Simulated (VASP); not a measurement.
# Rh (Cmcm) in VASP: further runs

The runs below take Rh through single point, with LDA.

All numbers are computed with VASP 6.6.1; they aren't measurements. Logs are shortened: lines on timing, memory, paths and dates and some standing lists are left out, and cuts for length are marked.

## (1) The cell of the first run

The structure is orthorhombic, space group Cmcm (No. 63). The conventional cell has a = 2.731 Å, b = 4.730 Å, c = 4.428 Å, α = 90.00°, β = 90.00°, γ = 90.00°. Rh (site symmetry m2m) has 12 Rh at 2.56 to 2.82 Å within 3.4 Å.

## (2) Single point, LDA (atom 1 (Rh) moved by (-0.300, +0.000) A along y and z)

Contents of INCAR:

```
SYSTEM = Rh
PREC = Accurate
ENCUT = 520
EDIFF = 1E-7
ISMEAR = 0
SIGMA = 0.15
LREAL = .FALSE.
LASPH = .TRUE.
NELM = 80
ALGO = Fast
ISIF = 2
LWAVE = .FALSE.
LCHARG = .FALSE.
NBANDS = 22
```

Contents of KPOINTS:

```
Automatic mesh
0
G
  21 21 12
  0 0 0
```

Contents of POSCAR:

```
Rh
1.0
    2.7309790422      0.0000000000      0.0000000000
   -1.3654895211      2.3650972278      0.0000000000
    0.0000000000      0.0000000000      4.4284890000
Rh
2
Direct
    0.6032443269      0.2064886538      0.7500000000
    0.3333333333      0.6666666667      0.2500000000
```

Potentials or basis: VASP PAW LDA potentials, release 64 (Rh_pv).

Command:

```
$ cat potpaw_LDA.64/Rh_pv/POTCAR > POTCAR
$ mpirun -np 1 vasp_std > vasp.out
```

OUTCAR:

```text
SYSTEM = Rh
   PREC = Accurate
   ENCUT = 520
   EDIFF = 1E-7
   ISMEAR = 0
   LREAL = .FALSE.
   LASPH = .TRUE.
   NELM = 80
   ISIF = 2

 ion  position               nearest neighbor table
   1  0.603  0.206  0.750-   2 2.56   2 2.56   2 2.82   2 2.82   2 2.82   2 2.82
   2  0.333  0.667  0.250-   1 2.56   1 2.56   1 2.82   1 2.82   1 2.82   1 2.82

  LATTYP: Found a hexagonal cell.
 ALAT       =     2.7309790422
 C/A-ratio  =     1.6215756077

  Lattice vectors:

 A1 = (   2.7309790422,   0.0000000000,   0.0000000000)
 A2 = (  -1.3654895211,   2.3650972278,   0.0000000000)
 A3 = (   0.0000000000,   0.0000000000,   4.4284890000)

Analysis of symmetry for initial positions (statically):
=====================================================================
 Subroutine PRICEL returns:
 Original cell was already a primitive cell.

 Routine SETGRP: Setting up the symmetry group for a
 hexagonal supercell.

 Subroutine GETGRP returns: Found  8 space group operations
 (whereof  2 operations were pure point group operations)
 out of a pool of 24 trial point group operations.

The static configuration has the point symmetry C_1h.
 The point group associated with its full space group is D_2h.

Analysis of symmetry for dynamics (positions and initial velocities):
=====================================================================
 Subroutine PRICEL returns:
 Original cell was already a primitive cell.

 Routine SETGRP: Setting up the symmetry group for a
 hexagonal supercell.

 Subroutine GETGRP returns: Found  8 space group operations
 (whereof  2 operations were pure point group operations)
 out of a pool of 24 trial point group operations.

The dynamic configuration has the point symmetry C_1h.
 The point group associated with its full space group is D_2h.

 Subroutine INISYM returns: Found  8 space group operations
 (whereof  2 operations are pure point group operations),
 and found     1 'primitive' translations

----------------------------------------------------------------------------------------

                                     Primitive cell

  volume of cell :      28.6037

  direct lattice vectors                    reciprocal lattice vectors
     2.730979042  0.000000000  0.000000000     0.366169049  0.211407799  0.000000000
    -1.365489521  2.365097228  0.000000000     0.000000000  0.422815599  0.000000000
     0.000000000  0.000000000  4.428489000     0.000000000  0.000000000  0.225810655

  length of vectors
     2.730979042  2.730979042  4.428489000     0.422815599  0.422815599  0.225810655

  position of ions in fractional coordinates (direct lattice)
     0.603244327  0.206488654  0.750000000
     0.333333333  0.666666667  0.250000000

  ion indices of the primitive-cell ions
   primitive index   ion index
                 1           1
                 2           2

----------------------------------------------------------------------------------------

 KPOINTS: Automatic mesh

Automatic generation of k-mesh.
 Grid dimensions read from file:
 generate k-points for:   21   21   12

 Generating k-lattice:

  Cartesian coordinates                     Fractional coordinates (reciprocal lattice)
     0.017436621  0.010067038  0.000000000     0.047619048  0.000000000  0.000000000
     0.000000000  0.020134076  0.000000000     0.000000000  0.047619048  0.000000000
     0.000000000  0.000000000  0.018817555     0.000000000  0.000000000  0.083333333

  Length of vectors
     0.020134076  0.020134076  0.018817555

  Shift w.r.t. Gamma in fractional coordinates (k-lattice)
     0.000000000  0.000000000  0.000000000

 Subroutine IBZKPT returns following result:
 ===========================================

 Found    847 irreducible k-points:

 Following reciprocal coordinates:
            Coordinates               Weight
  0.000000  0.000000  0.000000      1.000000
  0.047619  0.000000  0.000000      4.000000
  0.000000  0.047619  0.000000      2.000000
  0.095238 -0.000000  0.000000      4.000000
  0.000000  0.095238  0.000000      2.000000
  0.142857 -0.000000  0.000000      4.000000
[... 16 lines left out ...]
 -0.095238  0.047619  0.000000      2.000000
  0.095238  0.047619  0.000000      4.000000
 [... further k-points ...]
   k-points           NKPTS =    847   k-points in BZ     NKDIM =    847   number of bands    NBANDS=     22
   number of dos      NEDOS =    301   number of ions     NIONS =      2
   total plane-waves  NPLWV =  14400
   dimension x,y,z NGX =    20 NGY =   20 NGZ =   36
   dimension x,y,z NGXF=    40 NGYF=   40 NGZF=   72
   ions per type =               2
   NGX,Y,Z   is equivalent  to a cutoff of  12.17, 12.17, 13.51 a.u.
   NGXF,Y,Z  is equivalent  to a cutoff of  24.35, 24.35, 27.03 a.u.
 SYSTEM =  Rh
   PREC   = accura    normal or accurate (medium, high low for compatibility)
   ISTART =      0    job   : 0-new  1-cont  2-samecut
   ICHARG =      2    charge: 1-file 2-atom 10-const
   ISPIN  =      1    spin polarized calculation?
   LNONCOLLINEAR =      F non collinear calculations
   LSORBIT =      F    spin-orbit coupling
   LASPH  =      T    aspherical Exc in radial PAW
   ENCUT  =  520.0 eV  38.22 Ry    6.18 a.u.   5.08  5.08  8.23*2*pi/ulx,y,z
   NELM   =     80;   NELMIN=  2; NELMDL= -5     # of ELM steps
   EDIFF  = 0.1E-06   stopping-criterion for ELM
   LREAL  =      F    real-space projection
   EDIFFG = 0.1E-05   stopping-criterion for IOM
   NSW    =      0    number of steps for IOM
   IBRION =     -1    ionic relax: 0-MD 1-quasi-New 2-CG
   NFREE  =      0    steps in history (QN), initial steepest desc. (CG)
   ISIF   =      2    stress and relaxation
   ISYM   =      2    0-nonsym 1-usesym 2-fastsym
   POTIM  = 0.5000    time-step for ionic-motion
   TEBEG  =    0.0;   TEEND  =   0.0 temperature during run
   PSTRESS=    0.0 pullay stress
   NELECT =      30.0000    total number of electrons
   NUPDOWN=      -1.0000    fix difference up-down
   EMIN   =  10.00;   EMAX   =-10.00  energy-range for DOS
   EFERMI =   0.00;   METHOD = LEGACY
   ISMEAR =     0;   SIGMA  =   0.15  broadening in eV -4-tet -1-fermi 0-gaus
   EFERMI_NEDOS =   21; number of points for ismear=-14 and -15
   IALGO  =     68    algorithm
   IMIX   =      4    mixing-type and parameters
     AMIX     =   0.40;   BMIX     =  1.00
     AMIX_MAG =   1.60;   BMIX_MAG =  1.00
  volume/ion in A,a.u.               =      14.30        96.51
  Fermi-wavevector in a.u.,A,eV,Ry     =   1.663314  3.143208 37.642066  2.766614
  Thomas-Fermi vector in A             =   2.750053
   LORBIT       =      0    0 simple, 1 ext, 2 COOP (PROOUT), +10 PAW based schemes
   GGA     = CA    functional components
   LHFCALC =     F    Hartree Fock is set to
   AEXX    =    0.0000 exact exchange contribution
   IVDW    =     0    specifies the selected vdW correction
   LEPSILON=     F    determine dielectric tensor
   LRPA    =     F    only Hartree local field effects (RPA)
 non-spin polarized calculation
 RMM-DIIS sequential band-by-band and
 Gauss-broadening in eV      SIGMA  =   0.15
  energy-cutoff  :      520.00
  volume of cell :       28.60
 maximum number of plane-waves:       786
   NGX = 11   NGY = 11   NGZ = 17

 number of electron      30.0000002 magnetization

 Free energy of the ion-electron system (eV)
  ---------------------------------------------------
  ext. energy  EPLUGINS =         0.00000000
  ---------------------------------------------------
  free energy    TOTEN  =       -17.01407637 eV

  energy without entropy =      -16.96788684  energy(sigma->0) =      -16.99098161

 E-fermi :  11.0706     XC(G=0): -14.0925

 val. band max:       11.0705298301   @ k =   0.0000   0.1905   0.3333
 cond. band min:      11.0707000382   @ k =  -0.0476   0.4762   0.5000
 fundamental gap:      0.0001702082
 Fermi energy:        11.0706165201

 k-point     1 :       0.0000    0.0000    0.0000
  band No.  band energies     occupation
      1     -35.8186      2.00000
      2     -35.2113      2.00000
      3     -35.0832      2.00000
      4     -35.0755      2.00000
      5     -35.0670      2.00000
      6     -35.0652      2.00000
[... 14 lines left out ...]
     21      29.0961      0.00000
     22      29.1171      0.00000

 k-point     2 :       0.0476    0.0000    0.0000
  band No.  band energies     occupation
      1     -35.8147      2.00000
      2     -35.2160      2.00000
      3     -35.0954      2.00000
      4     -35.0767      2.00000
      5     -35.0742      2.00000
      6     -35.0684      2.00000
[... 14 lines left out ...]
     21      29.1219      0.00000
     22      29.1966      0.00000

 k-point     3 :       0.0000    0.0476    0.0000
  band No.  band energies     occupation
      1     -35.8134      2.00000
      2     -35.2216      2.00000
      3     -35.0905      2.00000
      4     -35.0788      2.00000
      5     -35.0780      2.00000
      6     -35.0632      2.00000
[... 14 lines left out ...]
     21      29.2260      0.00000
     22      29.2277      0.00000

 k-point     4 :       0.0952   -0.0000    0.0000
  band No.  band energies     occupation
      1     -35.8029      2.00000
      2     -35.2309      2.00000
      3     -35.1288      2.00000
      4     -35.0991      2.00000
      5     -35.0803      2.00000
      6     -35.0744      2.00000
[... 14 lines left out ...]
     21      29.0861      0.00000
     22      29.4097      0.00000

 k-point     5 :       0.0000    0.0952    0.0000
  band No.  band energies     occupation
      1     -35.7980      2.00000
      2     -35.2515      2.00000
      3     -35.1130      2.00000
      4     -35.1067      2.00000
      5     -35.0855      2.00000
      6     -35.0623      2.00000
[... 417 lines left out ...]
 k-point    22 :       0.0476    0.0476    0.0000
  band No.  band energies     occupation
      1     -35.8044      2.00000
      2     -35.2365      2.00000
      3     -35.1140      2.00000
      4     -35.0883      2.00000
      5     -35.0817      2.00000
      6     -35.0685      2.00000
[... 14 lines left out ...]
     21      29.3384      0.00000
     22      29.3983      0.00000

 k-point    23 :      -0.0952    0.0476    0.0000
  band No.  band energies     occupation
      1     -35.8080      2.00000
      2     -35.2199      2.00000
      3     -35.1173      2.00000
      4     -35.0985      2.00000
      5     -35.0779      2.00000
      6     -35.0713      2.00000
[... 14 lines left out ...]
     21      29.0117      0.00000
     22      29.3247      0.00000

 k-point    24 :       0.0952    0.0476    0.0000
  band No.  band energies     occupation
      1     -35.7880      2.00000
      2     -35.2614      2.00000
      3     -35.1600      2.00000
      4     -35.1068      2.00000
      5     -35.0877      2.00000
      6     -35.0806      2.00000
[... 14 lines left out ...]
     21      29.0686      0.00000
     22      29.6291      0.00000

 [... further k-points ...]

------------------------ aborting loop because EDIFF is reached ----------------------------------------

  FORCE on cell =-STRESS in cart. coord.  units (eV):
  Direction    XX          YY          ZZ          XY          YZ          ZX
  --------------------------------------------------------------------------------------
  -------------------------------------------------------------------------------------
  Total       -3.5351233     -2.5435824     -2.3108778     -0.0000000      0.0000000      0.0000000
  in kB     -198.0123196   -142.4732898   -129.4388419     -0.0000000      0.0000000      0.0000000
  external PRESSURE =    -156.6414838 kB  Pullay stress =       0.0000000 kB

 VOLUME and BASIS-vectors are now :
 -----------------------------------------------------------------------------
  energy-cutoff  :      520.00
  volume of cell :       28.60
      direct lattice vectors                 reciprocal lattice vectors
     2.730979042  0.000000000  0.000000000     0.366169049  0.211407799  0.000000000
    -1.365489521  2.365097228  0.000000000     0.000000000  0.422815599  0.000000000
     0.000000000  0.000000000  4.428489000     0.000000000  0.000000000  0.225810655

 POSITION                                       TOTAL-FORCE (eV/Angst)
 -----------------------------------------------------------------------------------
      1.36549      0.48837      3.32137         0.000000      1.061951      0.000000
     -0.00000      1.57673      1.10712        -0.000000     -1.061951     -0.000000
 -----------------------------------------------------------------------------------
    total drift:                               -0.000000     -0.000003      0.000000

  FREE ENERGIE OF THE ION-ELECTRON SYSTEM (eV)
  ---------------------------------------------------
  free  energy   TOTEN  =       -17.0140763688 eV

  energy  without entropy=      -16.9678868433  energy(sigma->0) =      -16.99098161
```

Run time: 6.1 min. Hardware: 1 thread of Oxide Virtual Turin-like, shared host; peak memory 0.43 GiB.

What came out:

| Property | Result |
| --- | --- |
| Free energy | -17.0141 eV |
| Pressure | -15.7 GPa |
| Largest force | 1.062 eV/Å |
| Band gap on the k mesh | zero (bands 15 and 16 overlap by 2.41 eV) |

Forces in eV/Å, atoms in the order of the input:
```
Rh   0.000  1.062  0.000
Rh   0.000 -1.062  0.000
```

Stress tensor (GPa, compression positive):
```
-19.80   0.00   0.00
  0.00 -14.25   0.00
  0.00   0.00 -12.94
```

Caveat: the cell differs from its parent crystal (atom 1 (Rh) moved by (-0.300, +0.000) A along y and z); the stress differs along the axes, from -20 to -13 GPa; forces of over 1 eV/Å act on the atoms, so gaps and moduli don't describe the material at rest.

[end of part 1 of 2]
